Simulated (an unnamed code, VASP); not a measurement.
**GaAsC: VASP beside the unnamed code**

File INCAR:

```
SYSTEM = GaAsC
  ALGO = Normal
  DIPOL = 0.5 0.5 0.307
  EDIFF = 1E-6
  ENCUT = 520
  GGA = PE
  GGA_COMPAT = .False.
  IDIPOL = 3
  ISIF = 2
  ISMEAR = 0
  ISPIN = 2
  IVDW = 12
  LASPH = .True.
  LCHARG = .False.
  LDIPOL = .True.
  LORBIT = 11
  LREAL = .False.
  LWAVE = .False.
  MAGMOM = 0 0 2
  NBANDS = 22
  NELM = 200
  NELMDL = -8
  PREC = Accurate
  SIGMA = 0.05
```

The input KPOINTS:

```
k-points
0
Gamma
  9 9 1
  0 0 0
```

The input POSCAR:

```
GaAsC
1.0
    4.0237047014      0.0000000000      0.0000000000
   -2.0118523507      3.4846304888      0.0000000000
    0.0000000000      0.0000000000     17.5874964645
Ga As C
1 1 1
Direct
    0.3333333333      0.6666666667      0.2608385152
    0.6666666667      0.3333333333      0.2274343030
    1.2222222222     -0.2222222222      0.4331199998
```

Input for the unnamed code:

```yaml
crystal:
  lattice:
    - [4.0237047014, 0.0, 0.0]
    - [-2.0118523507, 3.4846304888, 0.0]
    - [0.0, 0.0, 17.5874964645]
  atoms:
    - { symbol: Ga, position: [0.3333333333, 0.6666666667, 0.2608385152] }
    - { symbol: As, position: [0.6666666667, 0.3333333333, 0.227434303] }
    - { symbol: C, position: [1.2222222222, -0.2222222222, 0.4331199998], spin: 2.0 }
basis:
  ecutwfc: 420
kpoints:
  mp_grid: { grid: [9, 9, 1] }
hamiltonian:
  xc: pbe
  dispersion: d3bj
scf:
  occupations: { method: gaussian, width: 0.05 }
output:
  forces: true
  eigenvalues: true
  populations: true
magnetization:
  spin_polarized: true
efield:
  axis: 3
  dipole_correction: true
  ramp_width: 0.04
```

Alike in both runs: task single point; functional PBE; dispersion D3(BJ); k mesh 9 × 9 × 1; occupations gaussian, width 0.05 eV; collinear spin.

```csv
,VASP,unnamed code
version,VASP 6.6.1,unnamed code
potentials or method,"VASP PAW PBE potentials, release 64 (Ga_d, As, C)","scalar-relativistic, plane waves, PAW"
plane-wave cutoff (eV),520,420
valence electrons in the cell,22,32
```

|  | VASP | unnamed code | unnamed code less VASP |
| --- | --- | --- | --- |
| gap on the k mesh at the Fermi level (eV) | none | none | - |
| rms of the force components (eV/Å) | 0.271 | 0.267 | -0.0037 |
| net moment per atom (μB) | 0.67 | 0.67 | 0.000 |
| size of the moment on the site where the two differ most (μB) | 0.97 | 1.71 | +0.745 |

Site moments also hang on the region over which each program counts them. Atom by atom the forces differ by 0.007 eV/Å (rms over components). A gap of «none» marks a metal or a gap that the smearing closes. VASP's potentials hold 22 valence electrons a cell and the unnamed code's 32, so a difference there can come from the potentials and not from the codes.

How long it took:

- unnamed code: 21 s of wall time on 1 thread of an Intel Xeon 6975P-C (Granite Rapids), started by `dft run input.yaml --threads 1 --pin off --max-ram 3072MiB --backend cpu --events-out ev --progress --plain --runs-dir out`.

Each run was timed once on a host shared with other jobs, which can slow it. A time includes anything else that the run computed. The unnamed code was a development build. These times show the scale of the cost.
